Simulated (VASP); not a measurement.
# Be64HC32 (a cell with a defect) in VASP: notebook

The runs below take Be64HC32 (a cell with a defect) through single point, with PBEsol.

Program: VASP 6.6.1. These are calculated values, not measurements. Logs are shortened: lines on timing, memory, paths and dates and some standing lists are left out, and cuts for length are marked.

### Step 1. The cell of the first run

The cell holds a defect, 97 atoms: a = 8.621 Å, b = 8.621 Å, c = 8.621 Å, α = 90.00°, β = 90.00°, γ = 90.00°.

### Step 2. Single point, PBEsol

The input, INCAR:

```
SYSTEM = Be64HC32
PREC = Accurate
ENCUT = 520
EDIFF = 1E-6
ISMEAR = -1
SIGMA = 0.05
LREAL = Auto
LASPH = .TRUE.
NELM = 100
ALGO = Normal
ISIF = 2
LWAVE = .FALSE.
LCHARG = .FALSE.
GGA = PS
NBANDS = 182
NELECT = 256.0
ISYM = 0
```

The input, KPOINTS:

```
Automatic mesh
0
Gamma
  1 1 1
  0.25 0.25 0.25
```

The input, POSCAR:

```
Be64HC32
1.0
    8.6212760000      0.0000000000      0.0000000000
    0.0000000000      8.6212760000      0.0000000000
    0.0000000000      0.0000000000      8.6212760000
Be C H
64 32 1
Direct
    0.3715680000      0.1303320000      0.1124000000
    0.3807930000      0.1269290000      0.6331160000
    0.3803040000      0.6278890000      0.1235260000
    0.3524550000      0.6280870000      0.6428430000
    0.8688720000      0.1304550000      0.1228630000
    0.8808930000      0.1218730000      0.6208100000
    0.8726990000      0.6175650000      0.1278770000
    0.8798960000      0.6277010000      0.6250850000
    0.1172300000      0.3927230000      0.1169700000
    0.1187340000      0.3771820000      0.6317670000
    0.1250170000      0.8690800000      0.1150810000
    0.1291010000      0.8728470000      0.6212340000
    0.6272220000      0.3748560000      0.1143750000
    0.6115180000      0.3689820000      0.6175840000
    0.6245530000      0.8856460000      0.1263920000
    0.6190650000      0.8673390000      0.6280890000
    0.1196280000      0.1111290000      0.3771420000
    0.1256420000      0.1362420000      0.8817420000
    0.1269700000      0.6202470000      0.3793500000
    0.1118030000      0.6314760000      0.8610960000
    0.6072010000      0.1323940000      0.3766550000
    0.6326580000      0.1199830000      0.8670350000
    0.6192650000      0.6330110000      0.3762780000
    0.6183650000      0.6267770000      0.8756370000
    0.1265750000      0.1256930000      0.1346880000
    0.1344660000      0.1269390000      0.6212930000
    0.1281830000      0.6306010000      0.1311010000
    0.1372580000      0.6153320000      0.6246030000
    0.6201580000      0.1351600000      0.1211760000
    0.6224140000      0.1316310000      0.6402730000
    0.6240270000      0.6261430000      0.1196390000
    0.6195660000      0.6243150000      0.6241480000
    0.3638210000      0.3636080000      0.3677410000
    0.3821360000      0.3843580000      0.8750340000
    0.3692750000      0.8765000000      0.3674780000
    0.3917960000      0.8819370000      0.8777000000
    0.8610460000      0.3559720000      0.3800410000
    0.8908890000      0.3712370000      0.8647690000
    0.8778080000      0.8793830000      0.3766440000
    0.8714970000      0.8869900000      0.8737770000
    0.3790090000      0.3879530000      0.1256570000
    0.3789230000      0.3775040000      0.6219670000
    0.3766920000      0.8696280000      0.1261620000
    0.3626930000      0.8678310000      0.6192740000
    0.8776360000      0.3827580000      0.1338450000
    0.8811600000      0.3782670000      0.6095650000
    0.8587740000      0.8831620000      0.1150850000
    0.8718980000      0.8809300000      0.6315950000
    0.3720140000      0.1236670000      0.3667750000
    0.3826990000      0.1325110000      0.8683800000
    0.3758110000      0.6302580000      0.3653660000
    0.3613980000      0.6173350000      0.8743150000
    0.8794750000      0.1140770000      0.3871020000
    0.8774220000      0.1261010000      0.8738950000
    0.8642510000      0.6156750000      0.3848100000
    0.8631230000      0.6294820000      0.8648300000
    0.1218320000      0.3697880000      0.3890130000
    0.1285750000      0.3819930000      0.8893670000
    0.1127890000      0.8600240000      0.3845310000
    0.1316870000      0.8736230000      0.8833840000
    0.6196740000      0.3692420000      0.3655240000
    0.6036900000      0.3825740000      0.8836300000
    0.6250010000      0.8782140000      0.3779020000
    0.6096730000      0.8750820000      0.8774290000
    0.0072380000      0.9977790000      0.0029810000
    0.0061320000      0.0040900000      0.5024950000
    0.0019400000      0.5055660000      0.0154670000
    0.0127420000      0.4909410000      0.4956630000
    0.5121710000      0.0117700000      0.0021350000
    0.5045230000      0.9976440000      0.5013970000
    0.4935590000      0.4975490000      0.0010720000
    0.5047940000      0.4862470000      0.4843120000
    0.2455760000      0.2629470000      0.9999890000
    0.2456440000      0.2358090000      0.5014210000
    0.2494770000      0.7518930000      0.9986520000
    0.2585580000      0.7528730000      0.4919610000
    0.7537440000      0.2504310000      0.9964810000
    0.7537360000      0.2655850000      0.5073550000
    0.7501080000      0.7554020000      0.9981530000
    0.7481580000      0.7487130000      0.4911660000
    0.2482010000      0.0023570000      0.2514760000
    0.2443380000      0.9864520000      0.7464630000
    0.2424650000      0.4886950000      0.2573120000
    0.2536570000      0.4905290000      0.7593030000
    0.7498730000      0.0077960000      0.2596970000
    0.7518330000      0.0054750000      0.7513260000
    0.7459630000      0.5143530000      0.2416810000
    0.7427000000      0.4993000000      0.7481140000
    0.0018260000      0.2654780000      0.2520260000
    0.9965180000      0.2500070000      0.7348110000
    0.0036010000      0.7445440000      0.2377420000
    0.9887670000      0.7678730000      0.7504810000
    0.5082640000      0.2449610000      0.2507200000
    0.4944690000      0.2573070000      0.7556230000
    0.4932280000      0.7609670000      0.2434840000
    0.5067640000      0.7547450000      0.7610210000
    0.4431720000      0.5602430000      0.5426720000
```

Potentials or basis: VASP PAW PBE potentials, release 64 (Be, C, H).

The run is started by

```sh
$ cat potpaw_PBE.64/Be/POTCAR potpaw_PBE.64/C/POTCAR potpaw_PBE.64/H/POTCAR > POTCAR
$ mpirun -np 1 vasp_std > vasp.out
```

OUTCAR:

```text
SYSTEM = Be64HC32
   PREC = Accurate
   ENCUT = 520
   EDIFF = 1E-6
   ISMEAR = -1
   LREAL = Auto
   LASPH = .TRUE.
   NELM = 100
   ISIF = 2
   GGA = PS
   NELECT = 256.0
   ISYM = 0

 ion  position               nearest neighbor table
   1  0.372  0.130  0.112-  69 1.85  73 1.85  81 1.95  93 1.95  50 2.11  25 2.12  29 2.14  49 2.19
                            41 2.22  43 2.25
   2  0.381  0.127  0.633-  94 1.83  74 1.88  70 1.92  82 1.95  50 2.03  30 2.08  26 2.13  42 2.16
                            44 2.24  49 2.30
   3  0.380  0.628  0.124-  71 1.82  95 1.83  75 1.89  83 2.05  41 2.07  43 2.08  51 2.09  31 2.10
                            52 2.16  27 2.17
   4  0.352  0.628  0.643-  97 1.30  84 1.77  28 1.87  76 1.87  52 2.00  96 2.00  44 2.08  42 2.18
                            32 2.31
   5  0.869  0.130  0.123-  77 1.80  85 1.89  65 1.95  89 1.98  47 2.13  29 2.14  54 2.15  45 2.18
                            25 2.22  53 2.28
   6  0.881  0.122  0.621-  90 1.78  66 1.80  86 1.87  78 1.92  53 2.02  48 2.08  54 2.18  26 2.19
                            46 2.21  30 2.24
   7  0.873  0.618  0.128-  87 1.72  67 1.76  91 1.84  79 1.94  45 2.03  31 2.15  27 2.21  55 2.22
                            56 2.27  47 2.30
   8  0.880  0.628  0.625-  92 1.87  80 1.93  88 1.94  68 1.99  56 2.07  55 2.08  46 2.15  48 2.18
                            28 2.22  32 2.24
   9  0.117  0.393  0.117-  67 1.64  83 1.82  73 1.87  89 1.88  58 1.97  27 2.06  45 2.07  41 2.26
                            25 2.31  57 2.35
  10  0.119  0.377  0.632-  90 1.76  68 1.78  84 1.88  74 1.99  46 2.06  28 2.06  57 2.09  26 2.16
                            58 2.22  42 2.24
  11  0.125  0.869  0.115-  75 1.78  65 1.79  91 1.83  81 1.96  60 2.00  27 2.06  43 2.17  25 2.22
                            47 2.30  59 2.33
[... 164 lines left out ...]
  94  0.494  0.257  0.756-  50 1.74  34 1.79  62 1.81   2 1.83  14 1.83  30 1.84  42 1.84  22 1.93

  95  0.493  0.761  0.243-  43 1.71  35 1.81   3 1.83  51 1.84  15 1.86  63 1.91  23 1.93  31 1.94

  96  0.507  0.755  0.761-  64 1.69  24 1.77  16 1.79  36 1.79  32 1.90  52 1.98  44 2.00   4 2.00

  97  0.443  0.560  0.543-  72 0.97   4 1.30

IMPORTANT INFORMATION: All symmetrisations will be switched off!
NOSYMM: (Re-)initialisation of all symmetry stuff for point group C_1.

----------------------------------------------------------------------------------------

                                     Primitive cell

  volume of cell :     640.7884

  direct lattice vectors                    reciprocal lattice vectors
     8.621276000  0.000000000  0.000000000     0.115992111  0.000000000  0.000000000
     0.000000000  8.621276000  0.000000000     0.000000000  0.115992111  0.000000000
     0.000000000  0.000000000  8.621276000     0.000000000  0.000000000  0.115992111

  length of vectors
     8.621276000  8.621276000  8.621276000     0.115992111  0.115992111  0.115992111

  position of ions in fractional coordinates (direct lattice)
     0.371568000  0.130332000  0.112400000
     0.380793000  0.126929000  0.633116000
     0.380304000  0.627889000  0.123526000
     0.352455000  0.628087000  0.642843000
     0.868872000  0.130455000  0.122863000
     0.880893000  0.121873000  0.620810000
[... 89 lines left out ...]
     0.506764000  0.754745000  0.761021000
     0.443172000  0.560243000  0.542672000

  ion indices of the primitive-cell ions
   primitive index   ion index
                 1           1
                 2           2
                 3           3
                 4           4
                 5           5
                 6           6
[... 89 lines left out ...]
                96          96
                97          97

----------------------------------------------------------------------------------------

 KPOINTS: Automatic mesh

Automatic generation of k-mesh.
   k-points           NKPTS =      4   k-points in BZ     NKDIM =      4   number of bands    NBANDS=    182
   number of dos      NEDOS =    301   number of ions     NIONS =     97
[... 24 lines left out ...]
   POTIM  = 0.5000    time-step for ionic-motion
   TEBEG  =    0.0;   TEEND  =   0.0 temperature during run
   PSTRESS=    0.0 pullay stress
   NELECT =     256.0000    total number of electrons
   NUPDOWN=      -1.0000    fix difference up-down
   EMIN   =  10.00;   EMAX   =-10.00  energy-range for DOS
   EFERMI =   0.00;   METHOD = LEGACY
   ISMEAR =    -1;   SIGMA  =   0.05  broadening in eV -4-tet -1-fermi 0-gaus
   EFERMI_NEDOS =   21; number of points for ismear=-14 and -15
   IALGO  =     38    algorithm
   IMIX   =      4    mixing-type and parameters
     AMIX     =   0.40;   BMIX     =  1.00
     AMIX_MAG =   1.60;   BMIX_MAG =  1.00
  volume/ion in A,a.u.               =       6.61        44.58
  Fermi-wavevector in a.u.,A,eV,Ry     =   1.205730  2.278499 19.779932  1.453784
  Thomas-Fermi vector in A             =   2.341418
   LORBIT       =      0    0 simple, 1 ext, 2 COOP (PROOUT), +10 PAW based schemes
   GGA     = PS    functional components
   LHFCALC =     F    Hartree Fock is set to
   AEXX    =    0.0000 exact exchange contribution
   IVDW    =     0    specifies the selected vdW correction
   LEPSILON=     F    determine dielectric tensor
   LRPA    =     F    only Hartree local field effects (RPA)
 non-spin polarized calculation
  energy-cutoff  :      520.00
  volume of cell :      640.79
 maximum number of plane-waves:     17254
   NGX = 33   NGY = 33   NGZ = 33

 number of electron     256.0000005 magnetization

 Free energy of the ion-electron system (eV)
  ---------------------------------------------------
  ext. energy  EPLUGINS =         0.00000000
  ---------------------------------------------------
  free energy    TOTEN  =      -587.71333329 eV

  energy without entropy =     -587.71333326  energy(sigma->0) =     -587.71333327

 E-fermi :   8.4516     XC(G=0): -11.5538

 val. band max:        7.5420288056   @ k =  -0.2500   0.2500   0.2500
 cond. band min:       9.3662243036   @ k =   0.2500  -0.2500   0.2500
 fundamental gap:      1.8241954981
 Fermi energy:         8.4516382678

 k-point     1 :       0.2500    0.2500    0.2500
  band No.  band energies     occupation
      1      -9.0839      2.00000
      2      -6.9938      2.00000
      3      -6.6178      2.00000
      4      -6.4712      2.00000
      5      -6.0951      2.00000
      6      -5.9434      2.00000
[... 561 lines left out ...]
    139      11.8096      0.00000
    140      11.8696      0.00000
 [bands above 140 left out]

------------------------ aborting loop because EDIFF is reached ----------------------------------------

  FORCE on cell =-STRESS in cart. coord.  units (eV):
  Direction    XX          YY          ZZ          XY          YZ          ZX
  --------------------------------------------------------------------------------------
  -------------------------------------------------------------------------------------
  Total       17.7006674     12.3738611     17.0867463     -2.7293053      2.3667112     -3.1309044
  in kB       44.2573676     30.9386367     42.7223670     -6.8241420      5.9175399     -7.8282690
  external PRESSURE =      39.3061238 kB  Pullay stress =       0.0000000 kB

 VOLUME and BASIS-vectors are now :
 -----------------------------------------------------------------------------
  energy-cutoff  :      520.00
  volume of cell :      640.79
      direct lattice vectors                 reciprocal lattice vectors
     8.621276000  0.000000000  0.000000000     0.115992111  0.000000000  0.000000000
     0.000000000  8.621276000  0.000000000     0.000000000  0.115992111  0.000000000
     0.000000000  0.000000000  8.621276000     0.000000000  0.000000000  0.115992111

 POSITION                                       TOTAL-FORCE (eV/Angst)
 -----------------------------------------------------------------------------------
      3.20339      1.12363      0.96903        -0.017278     -0.100291      0.915920
      3.28292      1.09429      5.45827        -0.965387     -0.866906     -1.310385
      3.27871      5.41320      1.06495        -0.900628      0.071735     -0.237619
      3.03861      5.41491      5.54213         0.038009      2.489965      1.663133
      7.49079      1.12469      1.05924         0.791888      0.045432      0.946047
      7.59442      1.05070      5.35217        -0.645490      0.725200      0.855715
[... 89 lines left out ...]
      4.36895      6.50686      6.56097        -2.398324     -2.011386     -2.383686
      3.82071      4.83001      4.67853        -2.256758      3.306448      1.497294
 -----------------------------------------------------------------------------------
    total drift:                               -0.001559      0.005383     -0.017619

  FREE ENERGIE OF THE ION-ELECTRON SYSTEM (eV)
  ---------------------------------------------------
  free  energy   TOTEN  =      -587.7133332871 eV

  energy  without entropy=     -587.7133332570  energy(sigma->0) =     -587.71333327
```

Wall time 33 min (1 thread of Intel Xeon 8259CL, shared host); peak memory 0.75 GiB.

What came out:

```yaml
Free_energy: -587.7133 eV
Largest_force: 4.274 eV/Å
```

Forces on the atoms (eV/Å):
```
Be  -0.017 -0.100  0.916
Be  -0.965 -0.867 -1.310
Be  -0.901  0.072 -0.238
Be   0.038  2.490  1.663
Be   0.792  0.045  0.946
Be  -0.645  0.725  0.856
Be   0.461  1.964 -0.372
Be  -0.487  0.000 -0.027
Be   1.296 -2.064  2.508
Be   0.722 -1.145 -0.192
Be  -0.442  0.723  1.551
Be  -1.119  0.431  0.966
Be   0.505  0.213  1.101
Be   2.487  0.468  1.242
Be   0.127 -0.369  0.269
Be   0.605  1.153 -0.573
Be   0.861  1.329 -0.587
Be  -0.124 -1.057 -0.692
Be  -0.522 -0.435 -1.043
Be   0.011  0.182  1.977
Be   2.317 -1.480  0.533
Be   0.099  1.130  1.670
Be   1.031 -0.332 -1.569
Be   0.777  0.027  0.085
Be  -0.708  0.489 -0.391
Be  -0.806 -0.674  1.099
Be  -0.011 -0.513 -0.493
Be  -2.407  0.565 -0.887
Be   1.212 -0.585  0.338
Be   0.922 -0.768 -1.887
Be   0.253  0.774  0.295
Be   1.965  0.082  0.837
Be   0.067  0.005  0.072
Be  -1.683 -1.526  0.516
Be   0.425  0.793  0.333
Be  -2.801 -0.117 -0.164
Be   1.842  1.702 -1.945
Be  -2.075  0.563  0.661
Be  -0.602 -0.928 -0.916
Be   0.145 -0.689  0.590
Be  -1.219 -1.343  0.470
Be  -1.661 -1.884  0.165
Be  -0.940  1.397 -0.523
Be   1.743  1.659  0.601
Be  -0.357 -0.669 -0.703
Be  -0.773  0.113  1.874
Be   1.854 -0.500  1.207
Be  -0.140 -0.117 -0.835
Be  -0.361 -0.577  0.716
Be  -1.141 -0.424  0.893
Be  -0.965 -0.437 -0.879
Be   0.892  1.587  1.538
Be  -1.089  1.295 -1.662
Be   0.219  0.342 -0.087
Be   1.090  0.302 -1.461
Be   0.148  0.198  1.177
Be   0.238 -0.780 -1.780
Be  -0.185 -0.141 -0.966
Be   0.584  0.886 -1.855
Be  -0.565  0.908 -1.191
Be   1.316  0.509 -0.595
Be   3.421 -1.062 -1.515
Be   0.186  0.598 -0.276
Be   3.174  0.361  0.578
C   -1.214  1.303 -0.474
C   -1.075 -1.797 -0.057
C   -0.612  0.298 -4.006
C   -1.751  2.557  1.987
C   -2.133 -0.993 -1.067
C   -0.885  0.508  0.630
C    0.569  1.482  0.220
C    2.041 -2.412 -1.710
C    1.184 -1.360  0.062
C    1.936  2.224 -0.246
C    1.066 -0.920 -0.214
C   -1.068 -2.238  1.695
C   -0.476  0.646 -0.014
C   -2.198 -2.821 -0.525
C   -1.202 -0.296 -0.181
C   -0.183 -0.082  1.729
C    0.265 -0.576 -0.710
C    1.796  1.971  0.844
C    2.038  2.015 -0.583
C   -0.775  2.134 -2.443
C   -0.056 -0.650 -1.004
C   -0.554 -0.397 -0.754
C   -1.035 -2.331  1.606
C    0.249  0.636 -0.114
C   -0.802 -2.366  0.241
C    0.988  0.066  2.148
C   -0.716  1.105  2.738
C    1.748 -2.998 -0.434
C   -2.219  1.641 -0.872
C    0.608 -0.324 -1.230
C    1.006 -1.818  0.991
C   -2.398 -2.011 -2.384
H   -2.257  3.306  1.497
```

Caveat: the cell carries a net charge on a neutralising background, which shifts energy and pressure; the cell is charged against a uniform background, so pressure and absolute levels hang on convention; the PAW data sets were made with another functional, which shifts forces and pressure a little.

### Step 3. Single point, PBEsol

The input, INCAR:

```
SYSTEM = Be64HC32
PREC = Accurate
ENCUT = 520
EDIFF = 1E-6
ISMEAR = 1
SIGMA = 0.05
LREAL = Auto
LASPH = .TRUE.
NELM = 60
ALGO = Normal
ISIF = 2
LWAVE = .FALSE.
LCHARG = .TRUE.
GGA = PS
LELF = .TRUE.
LVHAR = .TRUE.
NBANDS = 182
NELECT = 256.0
ISYM = 0
```

KPOINTS is that of step 2.

POSCAR is that of step 2.

Potentials or basis: VASP PAW PBE potentials, release 64 (Be, C, H).

The run is started by

```sh
$ cat potpaw_PBE.64/Be/POTCAR potpaw_PBE.64/C/POTCAR potpaw_PBE.64/H/POTCAR > POTCAR
$ mpirun -np 1 vasp_std > vasp.out
```

It took 35 min on 1 thread of Intel Xeon 8259CL, shared host; peak memory 0.75 GiB.

Results (log left out):

| Property | Result |
| --- | --- |
| Free energy | -587.7120 eV |
| Largest force | 4.274 eV/Å |

Forces in eV/Å, atoms in the order of the input:
```
Be  -0.017 -0.100  0.916
Be  -0.966 -0.866 -1.311
Be  -0.901  0.072 -0.238
Be   0.038  2.490  1.663
Be   0.791  0.046  0.946
Be  -0.646  0.726  0.856
Be   0.461  1.965 -0.372
Be  -0.487  0.000 -0.028
Be   1.296 -2.064  2.508
Be   0.721 -1.144 -0.192
Be  -0.443  0.724  1.550
Be  -1.118  0.432  0.965
Be   0.504  0.213  1.101
Be   2.487  0.468  1.242
Be   0.127 -0.369  0.269
Be   0.604  1.154 -0.572
Be   0.861  1.329 -0.586
Be  -0.125 -1.057 -0.692
Be  -0.522 -0.434 -1.043
Be   0.011  0.182  1.976
Be   2.317 -1.480  0.533
Be   0.099  1.130  1.670
Be   1.031 -0.331 -1.568
Be   0.776  0.028  0.086
Be  -0.707  0.488 -0.392
Be  -0.806 -0.675  1.099
Be  -0.011 -0.514 -0.492
Be  -2.407  0.564 -0.887
Be   1.212 -0.586  0.339
Be   0.923 -0.769 -1.887
Be   0.254  0.773  0.295
Be   1.966  0.082  0.837
Be   0.067  0.005  0.072
Be  -1.683 -1.526  0.516
Be   0.425  0.794  0.333
Be  -2.801 -0.116 -0.165
Be   1.842  1.702 -1.945
Be  -2.075  0.564  0.660
Be  -0.603 -0.927 -0.916
Be   0.144 -0.688  0.590
Be  -1.219 -1.343  0.470
Be  -1.661 -1.885  0.165
Be  -0.940  1.396 -0.522
Be   1.743  1.659  0.601
Be  -0.357 -0.670 -0.702
Be  -0.773  0.112  1.875
Be   1.854 -0.500  1.207
Be  -0.140 -0.118 -0.835
Be  -0.361 -0.577  0.716
Be  -1.141 -0.424  0.893
Be  -0.964 -0.437 -0.878
Be   0.893  1.587  1.537
Be  -1.089  1.294 -1.661
Be   0.220  0.341 -0.087
Be   1.090  0.302 -1.461
Be   0.148  0.197  1.179
Be   0.239 -0.781 -1.779
Be  -0.185 -0.142 -0.966
Be   0.584  0.885 -1.855
Be  -0.564  0.908 -1.190
Be   1.316  0.508 -0.594
Be   3.421 -1.062 -1.514
Be   0.187  0.598 -0.276
Be   3.174  0.360  0.578
C   -1.214  1.304 -0.475
C   -1.075 -1.797 -0.057
C   -0.613  0.298 -4.006
C   -1.751  2.558  1.987
C   -2.133 -0.992 -1.067
C   -0.885  0.508  0.630
C    0.569  1.481  0.220
C    2.041 -2.412 -1.710
C    1.184 -1.359  0.062
C    1.936  2.224 -0.246
C    1.065 -0.921 -0.213
C   -1.068 -2.238  1.695
C   -0.476  0.646 -0.014
C   -2.198 -2.821 -0.526
C   -1.202 -0.296 -0.182
C   -0.184 -0.083  1.729
C    0.265 -0.575 -0.710
C    1.795  1.971  0.845
C    2.038  2.014 -0.584
C   -0.775  2.135 -2.442
C   -0.056 -0.650 -1.004
C   -0.554 -0.396 -0.753
C   -1.035 -2.330  1.605
C    0.250  0.636 -0.115
C   -0.802 -2.365  0.241
C    0.988  0.067  2.148
C   -0.716  1.105  2.738
C    1.748 -2.998 -0.434
C   -2.218  1.641 -0.872
C    0.608 -0.323 -1.230
C    1.005 -1.818  0.991
C   -2.398 -2.012 -2.383
H   -2.257  3.306  1.497
```

Levels at points of the mesh, in eV from the Fermi level:
```
           k point  band 124  band 125  band 126  band 127  band 128  band 129  band 130  band 131  band 132  band 133
(0.25, 0.25, 0.25)     -0.84     -0.74     -0.65     -0.19     -0.10      1.81      2.03      2.10      2.95      3.27
```

Caveat: the cell carries a net charge on a neutralising background, which shifts energy and pressure; the cell is charged against a uniform background, so pressure and absolute levels hang on convention; the PAW data sets were made with another functional, which shifts forces and pressure a little.
